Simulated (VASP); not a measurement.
K: relaxation of cell and atoms with PBEsol

K:

```
K
1.0
    -2.43699    2.43699    2.43699
     2.43699   -2.43699    2.43699
     2.43699    2.43699   -2.43699
K
1
Cartesian
  0.0000 0.0000 0.0000
```

```json
{
  "Program": "VASP 6.6.1",
  "Task": "relaxation of cell and atoms",
  "Functional": "PBEsol",
  "Potentials or basis": "VASP PAW PBE potentials, release 64 (K_sv)",
  "Cutoff": "500 eV",
  "k mesh": "11 × 11 × 11",
  "Occupations": "fermi-dirac, width 0.08 eV",
  "Spin": "no spin polarisation",
  "Target pressure": "1.1 GPa",
  "Dipole correction": "no",
  "Further INCAR settings": "ALGO = Normal; EDIFF = 1e-07; IBRION = 2; EDIFFG = -0.005; NSW = 32; ISIF = 3"
}
```

```
Pressure after relaxing : 1.1 GPa
Band gap on the k mesh  : zero (an odd number of electrons rules out a gap without spin polarisation)
```

Final structure:
```yaml
crystal:
  lattice:
    - [-2.43699, 2.43699, 2.43699]
    - [2.43699, -2.43699, 2.43699]
    - [2.43699, 2.43699, -2.43699]
  atoms:
    - { symbol: K, position: [0.00000, 0.00000, 0.00000] }
```

Levels at points of the mesh, in eV from the Fermi level:
```tsv
k point	band 1	band 2	band 3	band 4	band 5	band 6	band 7	band 8
(0.00, 0.00, 0.00)	-31.90	-15.38	-15.38	-15.38	-2.54	4.48	4.48	4.48
```

It took 18 s on 1 thread of Intel(R) Xeon(R) Processor (Emerald Rapids) (shared host), peak memory 0.18 GiB.

Caveat: the cell is relaxed towards a set pressure, so the run minimises the enthalpy, not the energy; the PAW data sets were made with another functional, which shifts forces and pressure a little.
